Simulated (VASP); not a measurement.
# B4AsN3: single point with r2SCAN

The system is B4AsN3.

```
N As B
1.0
     2.77353    0.00000    0.00000
     0.00000    2.82585    3.97593
     0.00000   -2.82585    3.97593
N As B
3 1 4
Direct
  0.00000 0.00338 0.00338
  0.50000 0.00806 0.48714
  0.50000 0.48714 0.00806
  0.00000 0.50117 0.50117
  0.50000 0.88116 0.88116
  0.00000 0.91315 0.36106
  0.00000 0.36106 0.91315
  0.50000 0.34488 0.34488
```

| Quantity | Value |
| --- | --- |
| Program | VASP 6.6.1 |
| Task | single point |
| Functional | r2SCAN |
| Potentials or basis | VASP PAW PBE potentials, release 64 (N, As_d, B) |
| Cutoff | 770 eV |
| k mesh | 8 × 6 × 6 |
| Occupations | fermi-dirac, width 0.02 eV |
| Spin | no spin polarisation |

```
Pressure               : 0.5 GPa
Largest force          : 0.036 eV/Å
Band gap on the k mesh : 0.16 eV (least direct gap 0.27 eV)
```

Forces in eV/Å, atoms in the order of the input:
```
N    0.000  0.000 -0.012
N    0.000 -0.035  0.006
N    0.000  0.035  0.006
As   0.000  0.000  0.009
B    0.000  0.000 -0.021
B    0.000  0.001  0.002
B    0.000 -0.001  0.002
B    0.000  0.000  0.008
```

Stress tensor (GPa, compression positive):
```
0.44 0.00 0.00
0.00 0.53 0.00
0.00 0.00 0.53
```

Levels at points of the mesh, in eV from the valence-band top:
```tsv
k point	band 17	band 18	band 19	band 20	band 21	band 22	band 23	band 24	band 25	band 26
(0.00, 0.00, 0.00)	-5.50	-5.28	-2.39	-2.26	-0.07	0.20	2.12	3.04	3.24	3.77
(0.50, 0.00, 0.00)	-9.18	-8.39	-7.58	-6.33	-3.76	3.38	4.26	4.63	5.68	6.03
(0.00, 0.50, 0.00)	-6.74	-5.69	-5.33	-2.93	-0.51	2.17	2.78	2.98	4.48	5.21
(0.50, 0.50, 0.00)	-7.77	-7.32	-6.79	-6.26	-4.50	2.06	2.28	2.89	3.67	5.05
(0.00, 0.50, 0.50)	-6.55	-6.54	-6.45	-4.63	-1.17	1.16	2.39	4.39	4.42	5.40
(0.50, 0.50, 0.50)	-7.96	-6.22	-4.93	-3.75	-3.28	0.16	0.46	2.05	2.75	3.70
```

Run time: 6.1 min on 1 thread of Intel(R) Xeon(R) 6975P-C (Granite Rapids) (shared host), peak memory 0.39 GiB.

Caveat: semilocal functionals underestimate gaps, and a narrow one can read as zero; the PAW data sets were made with another functional, which shifts forces and pressure a little. A k mesh can miss the band edges.
